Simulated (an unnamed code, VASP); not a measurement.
ZnS: VASP beside the unnamed code

The input POSCAR:

```
ZnS
1.0
    0.0000000000      2.7050000000      2.7050000000
    2.7050000000      0.0000000000      2.7050000000
    2.7050000000      2.7050000000      0.0000000000
Zn S
1 1
Direct
    0.0000000000      0.0000000000      0.0000000000
    0.2500000000      0.2500000000      0.2500000000
```

INCAR.step1

```
SYSTEM = ZnS
PREC = Accurate
ENCUT = 550
ISMEAR = 0
SIGMA = 0.02
LREAL = .FALSE.
LASPH = .TRUE.
NELM = 120
GGA = PE
ALGO = Normal
EDIFF = 1E-5
LWAVE = .TRUE.
LCHARG = .FALSE.
GGA_COMPAT = .FALSE.
IBRION = 2
ISIF = 3
EDIFFG = -0.005
NELMIN = 4
NSW = 100
```

File INCAR.step2:

```
SYSTEM = ZnS
PREC = Accurate
ENCUT = 550
EDIFF = 1E-7
ISMEAR = 0
SIGMA = 0.02
LREAL = .FALSE.
LASPH = .TRUE.
NELM = 120
ALGO = Normal
ISIF = 3
LWAVE = .FALSE.
LCHARG = .FALSE.
METAGGA = R2SCAN
LMIXTAU = .TRUE.
IBRION = 2
NSW = 100
EDIFFG = -0.002
ISTART = 1
GGA_COMPAT = .FALSE.
NELMIN = 4
```

The input KPOINTS:

```
regular mesh
0
G
  6 6 6
  0 0 0
```

Input for the unnamed code:

```yaml
crystal:
  lattice:
    - [0.0, 2.705, 2.705]
    - [2.705, 0.0, 2.705]
    - [2.705, 2.705, 0.0]
  atoms:
    - { symbol: Zn, position: [0.0, 0.0, 0.0] }
    - { symbol: S, position: [0.25, 0.25, 0.25] }
basis:
  ecutwfc: 500
kpoints:
  mp_grid: { grid: [6, 6, 6] }
hamiltonian:
  xc: r2scan
  pseudopotentials: { kind: paw, paw: { folder: soft_1 } }
scf:
  occupations: { method: gaussian, width: 0.02 }
output:
  forces: true
  stress: true
  eigenvalues: true
relax:
  adjacent_minimum: "off"
  f_tol: 0.002
  max_steps: 80
  cell: { stress_tol: 0.02 }
```

Alike in both runs: task relaxation of cell and atoms; functional r2SCAN; k mesh 6 × 6 × 6; occupations gaussian, width 0.02 eV; no spin polarisation.

|  | VASP | unnamed code |
| --- | --- | --- |
| version | VASP 6.6.1 | unnamed code |
| potentials or method | VASP PAW PBE potentials, release 64 (Zn, S) | scalar-relativistic, plane waves, PAW |
| plane-wave cutoff (eV) | 550 | 500 |
| valence electrons in the cell | 18 | 18 |

The unnamed code gave:

```
gap on the k mesh at the Fermi level, each at its own relaxed structure (eV)  : 2.70
relaxed volume (Å³/atom)                                                      : 19.58
relaxed length of the cell vector where the two differ most in proportion (Å) : 3.812
```

Q: Estimate VASP's values.

A: gap on the k mesh at the Fermi level, each at its own relaxed structure (eV): 2.71; relaxed volume (Å³/atom): 19.57; relaxed length of the cell vector where the two differ most in proportion (Å): 3.811.

VASP's potentials were made for PBE, not for r2SCAN.

How long it took:

|  | VASP | unnamed code |
| --- | --- | --- |
| wall time | not given | 4.6 s |
| run on | 1 core | 4 threads |
| processor | Intel Xeon 8259CL | Intel Xeon Platinum 8488C (Sapphire Rapids) |
| launch command | `mpirun -np 1 vasp_std > vasp.out` | `dft run input.yaml --threads 4 --pin off --max-ram 10240MiB --backend cpu --events-out ev --progress --plain --runs-dir out` |

Each run was timed once on a host shared with other jobs, which can slow it. The unnamed code's time covers its whole relaxation, of 4 steps. The unnamed code was a development build.
